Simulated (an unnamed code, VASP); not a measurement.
**Two plane-wave programs on Si**

Contents of POSCAR:

```
Si
1.0
    2.7154700000     -2.7154700000      0.0000000000
    2.7154700000      0.0000000000     -2.7154700000
    5.3443374596      5.3443374596      5.3443374596
Si
6
Direct
    0.6666666667      0.6666666667      0.5504102534
    1.0000000000      0.0000000000      0.2116754061
    0.3333333333      0.3333333333      0.8891451007
    0.6666666667      0.6666666667      0.8044613889
    1.0000000000      1.0000000000      0.4657265416
    0.3333333333      0.3333333333      0.1269916943
```

The input INCAR.step1:

```
PREC = Accurate
ENCUT = 520
ISMEAR = 0
SIGMA = 0.05
LREAL = False
LASPH = True
NELM = 80
NBANDS = 21
GGA = PE
ALGO = Normal
EDIFF = 1E-4
LWAVE = True
LCHARG = False
```

File INCAR.step2:

```
PREC = Accurate
ENCUT = 520
EDIFF = 1E-7
ISMEAR = 0
SIGMA = 0.05
LREAL = False
LASPH = True
NELM = 80
ALGO = Normal
ISIF = 2
LWAVE = False
LCHARG = False
METAGGA = R2SCAN
LMIXTAU = True
NBANDS = 21
ISTART = 1
```

Contents of KPOINTS:

```
regular mesh
0
Gamma
  8 8 3
```

Input for the unnamed code:

```yaml
crystal:
  lattice:
    - [2.71547, -2.71547, 0.0]
    - [2.71547, 0.0, -2.71547]
    - [5.3443374596, 5.3443374596, 5.3443374596]
  atoms:
    - { symbol: Si, position: [0.6666666667, 0.6666666667, 0.5504102534] }
    - { symbol: Si, position: [1.0, 0.0, 0.2116754061] }
    - { symbol: Si, position: [0.3333333333, 0.3333333333, 0.8891451007] }
    - { symbol: Si, position: [0.6666666667, 0.6666666667, 0.8044613889] }
    - { symbol: Si, position: [1.0, 1.0, 0.4657265416] }
    - { symbol: Si, position: [0.3333333333, 0.3333333333, 0.1269916943] }
basis:
  ecutwfc: 500
kpoints:
  mp_grid: { grid: [8, 8, 3] }
hamiltonian:
  xc: r2scan
scf:
  occupations: { method: gaussian, width: 0.05 }
output:
  forces: true
  stress: true
  eigenvalues: true
```

Alike in both runs: task single point; functional r2SCAN; k mesh 8 × 8 × 3; occupations gaussian, width 0.05 eV; no spin polarisation.

```csv
,VASP,unnamed code
version,VASP 6.6.1,unnamed code
potentials or method,"VASP PAW PBE potentials, release 64 (Si)","scalar-relativistic, plane waves, PAW"
plane-wave cutoff (eV),520,500
valence electrons in the cell,24,24
```

The unnamed code gave:

```
gap on the k mesh at the Fermi level (eV)                     : 0.80
least direct gap on the mesh (eV)                             : 1.92
pressure (GPa)                                                : 2.7
traceless stress, the component that is largest in VASP (GPa) : 1.85
rms of the force components (eV/Å)                            : 0.561
```

Question: What did VASP give for the same quantities?

Answer: gap on the k mesh at the Fermi level (eV): 0.81; least direct gap on the mesh (eV): 1.93; pressure (GPa): 2.5; traceless stress, the component that is largest in VASP (GPa): 1.85; rms of the force components (eV/Å): 0.559.

VASP's potentials were made for PBE, not for r2SCAN. Atom by atom the forces differ by 0.003 eV/Å (rms over components).

Time and hardware:

|  | unnamed code | VASP |
| --- | --- | --- |
| wall time | 5.4 s | not given |
| run on | 2 threads | 1 core |
| processor | Arm Neoverse V1 | Intel Xeon 8259CL |
| launch command | `dft run input.yaml --threads 2 --pin off --max-ram 5120MiB --backend cpu --events-out ev --progress --plain --runs-dir out` | `mpirun -np 1 vasp_std > vasp.out` |

Each run was timed once on a shared host, so it is rough. A time includes anything else that the run computed. The unnamed code was a development build.
